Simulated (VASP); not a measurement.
# CoPdO2 (R-3m) in VASP: single point with PBEsol

Aim: the single point of CoPdO2 with PBEsol.

All numbers are computed with VASP 6.6.1; they aren't measurements. Logs are shortened: lines on timing, memory, paths and dates and some standing lists are left out, and cuts for length are marked.

## Step 1: The cell of the first run

Symmetry: R-3m, No. 166, trigonal system. Conventional cell: a = 2.815 Å, b = 2.815 Å, c = 17.622 Å, α = 90.00°, β = 90.00°, γ = 120.00°. Within 2.5 Å of Co (site symmetry -3m) lie 6 O at 1.88 Å. Within 2.6 Å of Pd (site symmetry -3m) lie 2 O at 1.98 Å. Within 2.6 Å of O (site symmetry 3m) lie 3 Co at 1.88 Å and 1 Pd at 1.98 Å and 3 O at 2.51 Å.

## Step 2: Single point, PBEsol

File INCAR:

```
ALGO = Normal ; EDIFF = 1E-6
ENCUT = 520 ; GGA = PS
ISIF = 2 ; ISMEAR = 0
LASPH = T ; LCHARG = F
LREAL = F ; LWAVE = F
NBANDS = 24 ; NELM = 100
PREC = Accurate ; SIGMA = 0.15
```

File KPOINTS:

```
k-points
0
Gamma
  18 18 18
```

File POSCAR:

```
CoPdO2
1.0
    1.4074670529      0.8126014819      5.8741620440
   -1.4074670529      0.8126014819      5.8741620440
    0.0000000000     -1.6252029637      5.8741620440
Co Pd O
1 1 2
Direct
    0.5000000000      0.5000000000      0.5000000000
    0.0000000000      0.0000000000      0.0000000000
    0.1125747499      0.1125747499      0.1125747499
    0.8874252501      0.8874252501      0.8874252501
```

Potentials or basis: VASP PAW PBE potentials, release 64 (Co, Pd, O).

The run is started by

```console
$ cat potpaw_PBE.64/Co/POTCAR potpaw_PBE.64/Pd/POTCAR potpaw_PBE.64/O/POTCAR > POTCAR
$ mpirun -np 1 vasp_std > vasp.out
```

OUTCAR:

```text
EDIFF = 1E-6
   ENCUT = 520
   GGA = PS
   ISIF = 2
   ISMEAR = 0
   LASPH = T
   LREAL = F
   NELM = 100
   PREC = Accurate

 ion  position               nearest neighbor table
   1  0.500  0.500  0.500-   3 1.88   3 1.88   4 1.88   4 1.88   3 1.88   4 1.88
   2  0.000  0.000  0.000-   3 1.98   4 1.98
   3  0.113  0.113  0.113-   1 1.88   1 1.88   1 1.88   2 1.98
   4  0.887  0.887  0.887-   1 1.88   1 1.88   1 1.88   2 1.98

  LATTYP: Found a trigonal (rhomboedric) cell.
 ALAT       =     6.0948391605
 COS(alpha) =     0.8933448154

  Lattice vectors:

 A1 = (   1.4074670529,   0.8126014819,   5.8741620440)
 A2 = (  -1.4074670529,   0.8126014819,   5.8741620440)
 A3 = (   0.0000000000,  -1.6252029637,   5.8741620440)

Analysis of symmetry for initial positions (statically):
=====================================================================
 Subroutine PRICEL returns:
 Original cell was already a primitive cell.

 Routine SETGRP: Setting up the symmetry group for a
 trigonal (rhombohedral) supercell.

 Subroutine GETGRP returns: Found 12 space group operations
 (whereof 12 operations were pure point group operations)
 out of a pool of 12 trial point group operations.

The static configuration has the point symmetry D_3d.

Analysis of symmetry for dynamics (positions and initial velocities):
=====================================================================
 Subroutine PRICEL returns:
 Original cell was already a primitive cell.

 Routine SETGRP: Setting up the symmetry group for a
 trigonal (rhombohedral) supercell.

 Subroutine GETGRP returns: Found 12 space group operations
 (whereof 12 operations were pure point group operations)
 out of a pool of 12 trial point group operations.

The dynamic configuration has the point symmetry D_3d.

 Subroutine INISYM returns: Found 12 space group operations
 (whereof 12 operations are pure point group operations),
 and found     1 'primitive' translations

----------------------------------------------------------------------------------------

                                     Primitive cell

  volume of cell :      40.3100

  direct lattice vectors                    reciprocal lattice vectors
     1.407467053  0.812601482  5.874162044     0.355248103  0.205102588  0.056745682
    -1.407467053  0.812601482  5.874162044    -0.355248103  0.205102588  0.056745682
     0.000000000 -1.625202964  5.874162044     0.000000000 -0.410205175  0.056745682

  length of vectors
     6.094839161  6.094839161  6.094839161     0.414111529  0.414111529  0.414111529

  position of ions in fractional coordinates (direct lattice)
     0.500000000  0.500000000  0.500000000
     0.000000000  0.000000000  0.000000000
     0.112574750  0.112574750  0.112574750
     0.887425250  0.887425250  0.887425250

  ion indices of the primitive-cell ions
   primitive index   ion index
                 1           1
                 2           2
                 3           3
                 4           4

----------------------------------------------------------------------------------------

 KPOINTS: k-points

Automatic generation of k-mesh.
 Grid dimensions read from file:
 generate k-points for:   18   18   18

 Generating k-lattice:

  Cartesian coordinates                     Fractional coordinates (reciprocal lattice)
     0.019736006  0.011394588  0.003152538     0.055555556  0.000000000  0.000000000
    -0.019736006  0.011394588  0.003152538     0.000000000  0.055555556  0.000000000
     0.000000000 -0.022789176  0.003152538    -0.000000000 -0.000000000  0.055555556

  Length of vectors
     0.023006196  0.023006196  0.023006196

  Shift w.r.t. Gamma in fractional coordinates (k-lattice)
     0.000000000  0.000000000  0.000000000

 Subroutine IBZKPT returns following result:
 ===========================================

 Found    580 irreducible k-points:

 Following reciprocal coordinates:
            Coordinates               Weight
  0.000000  0.000000  0.000000      1.000000
  0.055556  0.000000  0.000000      6.000000
  0.111111  0.000000  0.000000      6.000000
  0.166667  0.000000  0.000000      6.000000
  0.222222  0.000000 -0.000000      6.000000
  0.277778  0.000000  0.000000      6.000000
[... 16 lines left out ...]
 -0.277778  0.055556  0.000000     12.000000
 -0.222222  0.055556  0.000000     12.000000
 [... further k-points ...]
   k-points           NKPTS =    580   k-points in BZ     NKDIM =    580   number of bands    NBANDS=     24
   number of dos      NEDOS =    301   number of ions     NIONS =      4
   total plane-waves  NPLWV = 110592
   dimension x,y,z NGX =    48 NGY =   48 NGZ =   48
   dimension x,y,z NGXF=    96 NGYF=   96 NGZF=   96
   ions per type =               1   1   2
   NGX,Y,Z   is equivalent  to a cutoff of  13.09, 13.09, 13.09 a.u.
   NGXF,Y,Z  is equivalent  to a cutoff of  26.19, 26.19, 26.19 a.u.
 SYSTEM =  unknown system
   PREC   = accura    normal or accurate (medium, high low for compatibility)
   ISTART =      0    job   : 0-new  1-cont  2-samecut
   ICHARG =      2    charge: 1-file 2-atom 10-const
   ISPIN  =      1    spin polarized calculation?
   LNONCOLLINEAR =      F non collinear calculations
   LSORBIT =      F    spin-orbit coupling
   LASPH  =      T    aspherical Exc in radial PAW
   ENCUT  =  520.0 eV  38.22 Ry    6.18 a.u.  11.33 11.33 11.33*2*pi/ulx,y,z
   NELM   =    100;   NELMIN=  2; NELMDL= -5     # of ELM steps
   EDIFF  = 0.1E-05   stopping-criterion for ELM
   LREAL  =      F    real-space projection
   EDIFFG = 0.1E-04   stopping-criterion for IOM
   NSW    =      0    number of steps for IOM
   IBRION =     -1    ionic relax: 0-MD 1-quasi-New 2-CG
   NFREE  =      0    steps in history (QN), initial steepest desc. (CG)
   ISIF   =      2    stress and relaxation
   ISYM   =      2    0-nonsym 1-usesym 2-fastsym
   POTIM  = 0.5000    time-step for ionic-motion
   TEBEG  =    0.0;   TEEND  =   0.0 temperature during run
   PSTRESS=    0.0 pullay stress
   NELECT =      31.0000    total number of electrons
   NUPDOWN=      -1.0000    fix difference up-down
   EMIN   =  10.00;   EMAX   =-10.00  energy-range for DOS
   EFERMI =   0.00;   METHOD = LEGACY
   ISMEAR =     0;   SIGMA  =   0.15  broadening in eV -4-tet -1-fermi 0-gaus
   EFERMI_NEDOS =   21; number of points for ismear=-14 and -15
   IALGO  =     38    algorithm
   IMIX   =      4    mixing-type and parameters
     AMIX     =   0.40;   BMIX     =  1.00
     AMIX_MAG =   1.60;   BMIX_MAG =  1.00
  volume/ion in A,a.u.               =      10.08        68.01
  Fermi-wavevector in a.u.,A,eV,Ry     =   1.499884  2.834370 30.608381  2.249653
  Thomas-Fermi vector in A             =   2.611456
   LORBIT       =      0    0 simple, 1 ext, 2 COOP (PROOUT), +10 PAW based schemes
   GGA     = PS    functional components
   LHFCALC =     F    Hartree Fock is set to
   AEXX    =    0.0000 exact exchange contribution
   IVDW    =     0    specifies the selected vdW correction
   LEPSILON=     F    determine dielectric tensor
   LRPA    =     F    only Hartree local field effects (RPA)
 non-spin polarized calculation
 Gauss-broadening in eV      SIGMA  =   0.15
  energy-cutoff  :      520.00
  volume of cell :       40.31
 maximum number of plane-waves:      1103
 NGX is ok and might be reduce to    48
   NGX = 23   NGY = 23   NGZ = 23

 number of electron      31.0000007 magnetization

 Free energy of the ion-electron system (eV)
  ---------------------------------------------------
  ext. energy  EPLUGINS =         0.00000000
  ---------------------------------------------------
  free energy    TOTEN  =       -27.76632015 eV

  energy without entropy =      -27.75820841  energy(sigma->0) =      -27.76226428

 E-fermi :   8.0402     XC(G=0): -12.8658

 val. band max:        7.9979676981   @ k =  -0.3333   0.2778   0.2778
 cond. band min:       8.1507578489   @ k =   0.4444   0.3889  -0.0000
 fundamental gap:      0.1527901508
 Fermi energy:         8.0402398261

 k-point     1 :       0.0000    0.0000    0.0000
  band No.  band energies     occupation
      1     -13.1524      2.00000
      2     -11.1248      2.00000
      3      -0.8404      2.00000
      4       1.6975      2.00000
      5       1.6975      2.00000
      6       2.7466      2.00000
[... 16 lines left out ...]
     23      25.3243      0.00000
     24      25.9209      0.00000

 k-point     2 :       0.0556    0.0000    0.0000
  band No.  band energies     occupation
      1     -13.1143      2.00000
      2     -11.1224      2.00000
      3      -0.7983      2.00000
      4       1.5976      2.00000
      5       1.7172      2.00000
      6       2.8125      2.00000
[... 16 lines left out ...]
     23      25.2276      0.00000
     24      25.4997      0.00000

 k-point     3 :       0.1111    0.0000    0.0000
  band No.  band energies     occupation
      1     -13.0025      2.00000
      2     -11.1160      2.00000
      3      -0.6764      2.00000
      4       1.3596      2.00000
      5       1.7741      2.00000
      6       2.9743      2.00000
[... 16 lines left out ...]
     23      24.5398      0.00000
     24      24.8390      0.00000
[... 514 lines left out ...]
 k-point    23 :      -0.2778    0.0556    0.0000
  band No.  band energies     occupation
      1     -12.1851      2.00000
      2     -11.0979      2.00000
      3       0.0674      2.00000
      4       0.5367      2.00000
      5       1.8355      2.00000
      6       2.1660      2.00000
[... 16 lines left out ...]
     23      21.7186      0.00000
     24      23.3768      0.00000

 k-point    24 :      -0.2222    0.0556    0.0000
  band No.  band energies     occupation
      1     -12.4511      2.00000
      2     -11.0916      2.00000
      3      -0.1454      2.00000
      4       0.7201      2.00000
      5       1.9686      2.00000
      6       2.4039      2.00000
[... 16 lines left out ...]
     23      22.2556      0.00000
     24      22.7594      0.00000

 [... further k-points ...]

------------------------ aborting loop because EDIFF is reached ----------------------------------------

  FORCE on cell =-STRESS in cart. coord.  units (eV):
  Direction    XX          YY          ZZ          XY          YZ          ZX
  --------------------------------------------------------------------------------------
  -------------------------------------------------------------------------------------
  Total       -0.0164920     -0.0164920     -0.0401666      0.0000000     -0.0000000      0.0000000
  in kB       -0.6554957     -0.6554957     -1.5964760      0.0000000     -0.0000000      0.0000000
  external PRESSURE =      -0.9691558 kB  Pullay stress =       0.0000000 kB

 VOLUME and BASIS-vectors are now :
 -----------------------------------------------------------------------------
  energy-cutoff  :      520.00
  volume of cell :       40.31
      direct lattice vectors                 reciprocal lattice vectors
     1.407467053  0.812601482  5.874162044     0.355248103  0.205102588  0.056745682
    -1.407467053  0.812601482  5.874162044    -0.355248103  0.205102588  0.056745682
     0.000000000 -1.625202964  5.874162044     0.000000000 -0.410205175  0.056745682

 POSITION                                       TOTAL-FORCE (eV/Angst)
 -----------------------------------------------------------------------------------
      0.00000      0.00000      8.81124         0.000000     -0.000000      0.000000
      0.00000      0.00000      0.00000         0.000000     -0.000000      0.000000
      0.00000      0.00000      1.98385         0.000000     -0.000000     -0.042478
      0.00000      0.00000     15.63864         0.000000      0.000000      0.042478
 -----------------------------------------------------------------------------------
    total drift:                               -0.000000      0.000000     -0.000000

  FREE ENERGIE OF THE ION-ELECTRON SYSTEM (eV)
  ---------------------------------------------------
  free  energy   TOTEN  =       -27.7663201534 eV

  energy  without entropy=      -27.7582084088  energy(sigma->0) =      -27.76226428
```

It took 31 min on 1 thread of Intel Xeon Platinum 8488C (Sapphire Rapids), shared host; peak memory 0.78 GiB.

What came out:

```yaml
Free_energy: -27.7663 eV
Pressure: -0.1 GPa
Largest_force: 0.042 eV/Å
Band_gap_on_the_k_mesh: zero (an odd number of electrons rules out a gap without spin polarisation)
```

Forces on the atoms (eV/Å):
```
Co   0.000  0.000  0.000
Pd   0.000  0.000  0.000
O    0.000  0.000 -0.042
O    0.000  0.000  0.042
```

Caveat: the PAW data sets were made with another functional, which shifts forces and pressure a little; an odd number of electrons without spin polarisation forces a metal; a magnetic or distorted state may lie lower; the run has no spin polarisation; semilocal functionals often make such compounds metallic where correlation or magnetic order opens a gap, which also shifts bond lengths. With open d or f shells a metallic result of PBEsol can be an artefact of self-interaction; +U or a hybrid may open a gap.

The gap in the log of VASP goes by the Fermi energy; the results here count the filled bands.